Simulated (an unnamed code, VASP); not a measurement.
**One calculation of ZrNbSe3, two programs**

The input INCAR:

```
SYSTEM = ZrNbSe3
PREC = Accurate
ENCUT = 600
EDIFF = 1E-6
ISMEAR = 0
SIGMA = 0.1
LREAL = .FALSE.
LASPH = .TRUE.
NELM = 150
ALGO = Normal
ISIF = 3
LWAVE = .FALSE.
LCHARG = .FALSE.
ISPIN = 2
MAGMOM = 0.45 2.66 -0.06 -0.06 -0.06
LORBIT = 11
LMAXMIX = 4
GGA = PE
IBRION = 2
NSW = 90
EDIFFG = -0.04
```

File KPOINTS:

```
Automatic mesh
0
G
  3 3 2
  0 0 0
```

File POSCAR:

```
ZrNbSe3
1.0
    6.1471030800      0.0000000000      0.0000000000
   -3.0735515400      5.3235474200      0.0000000000
    0.0000000000      0.0000000000      7.5096528400
Zr Nb Se
1 1 3
Direct
    0.0000000000      0.0000000000      0.0000000000
    0.0000000000      0.0000000000      0.5000000000
    0.5000000000      0.0000000000      0.0000000000
    0.0000000000      0.5000000000      0.0000000000
    0.5000000000      0.5000000000      0.0000000000
```

Input for the unnamed code:

```yaml
crystal:
  lattice:
    - [6.14710308, 0.0, 0.0]
    - [-3.07355154, 5.32354742, 0.0]
    - [0.0, 0.0, 7.50965284]
  atoms:
    - { symbol: Zr, position: [0.0, 0.0, 0.0] }
    - { symbol: Nb, position: [0.0, 0.0, 0.5] }
    - { symbol: Se, position: [0.5, 0.0, 0.0] }
    - { symbol: Se, position: [0.0, 0.5, 0.0] }
    - { symbol: Se, position: [0.5, 0.5, 0.0] }
basis:
  ecutwfc: 420
kpoints:
  mp_grid: { grid: [3, 3, 2] }
hamiltonian:
  xc: pbe
scf:
  occupations: { method: gaussian, width: 0.1 }
  lower_state_search: "off"
output:
  forces: true
  stress: true
  eigenvalues: true
  populations: true
magnetization:
  spin_polarized: true
relax:
  adjacent_minimum: "off"
  f_tol: 0.04
  max_steps: 70
  cell: { stress_tol: 0.4 }
```

Alike in both runs: task relaxation of cell and atoms; functional PBE; k mesh 3 × 3 × 2; occupations gaussian, width 0.1 eV; collinear spin.

|  | VASP | unnamed code |
| --- | --- | --- |
| version | VASP 6.6.1 | unnamed code |
| potentials or method | VASP PAW PBE potentials, release 64 (Zr_sv, Nb_sv, Se) | scalar-relativistic, plane waves, PAW |
| plane-wave cutoff (eV) | 600 | 420 |
| valence electrons in the cell | 43 | 73 |

|  | VASP | unnamed code | unnamed code less VASP |
| --- | --- | --- | --- |
| gap on the k mesh at the Fermi level, each at its own relaxed structure (eV) | none | none | - |
| net moment per atom (μB) | 0.85 | 0.85 | 0.000 |
| size of the moment on the site where the two differ most (μB) | 2.47 | 2.42 | -0.050 |
| relaxed volume (Å³/atom) | 31.85 | 31.91 | +0.055 |
| relaxed length of the cell vector where the two differ most in proportion (Å) | 5.650 | 5.667 | +0.0165 |

Site moments also hang on the region over which each program counts them. A gap of «none» marks a metal or a gap that the smearing closes. VASP's potentials hold 43 valence electrons a cell and the unnamed code's 73, so a difference there can come from the potentials and not from the codes. The unnamed code's warnings: no starting moments.

The k mesh is coarse, so the values compare programs but aren't converged. Noted on VASP's run: the volume moved by over 15 %.

Run times:

- unnamed code: 113 s of wall time on 1 thread of an Arm Neoverse V2, started by `dft run input.yaml --threads 1 --pin off --max-ram 2560MiB --backend cpu --events-out ev --progress --plain --runs-dir out`.

Each run was timed once on a shared host, so it is rough. The unnamed code's time covers its whole relaxation, of 9 steps. The unnamed code was a development build.
